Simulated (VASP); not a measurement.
Runs of VASP 6.6.1 on Nb. The structure is that of space group Fm-3m (No. 225), or close to it. The cells are those of the table. This isn't the form of Nb at room conditions, which is bcc.

```csv
cell,gap on the mesh (eV),pressure (GPa)
"a = 2.901 Å, angles 60.0°, 1 atom",none,8.9
"a = 2.992, b = 2.992, c = 2.901 Å, angles 61.0, 61.0, 58.0°, 1 atom",none,-2.9
"a = 2.969, b = 2.969, c = 2.991 Å, angles 59.8, 59.8, 60.5°, 1 atom",none,-5.0
"a = 2.947, b = 2.947, c = 2.991 Å, angles 59.5, 59.5, 61.0°, 1 atom",none,(b)
"a = 3.081 Å, angles 60.0°, 1 atom",none,(a)
```

Alike in all rows: task single point; level PBEsol; potentials or basis VASP PAW PBE potentials, release 64 (Nb_sv); no spin polarisation; k mesh 20 × 20 × 20; cutoff (eV) 500; smearing gaussian 0.15 eV.

Question: Fill in the values left out.

Answer: (a) -18.3; (b) -2.6.

Caveats: the PAW data sets were made with another functional, which shifts forces and pressure a little; the cell stands under tension (at least some runs); the cell stands under pressure (at least some runs); the stress differs along the axes, from -7 to 6 GPa (at least some runs); the stress differs along the axes, from -8 to 0 GPa (at least some runs).

A k mesh can miss the band edges, and the runs leave out spin-orbit coupling on Nb.

A gap of «none» marks levels without a gap at the run's occupations.

Run times: 5 timed runs behind this (PBEsol single point) took 38 s to 2 min of wall time each (median 57 s), on one MPI rank of Intel Xeon (Emerald Rapids) or Intel Xeon 8481C. Launch command: `mpirun -np 1 vasp_std > vasp.out`. The hosts were shared, so the times are rough.
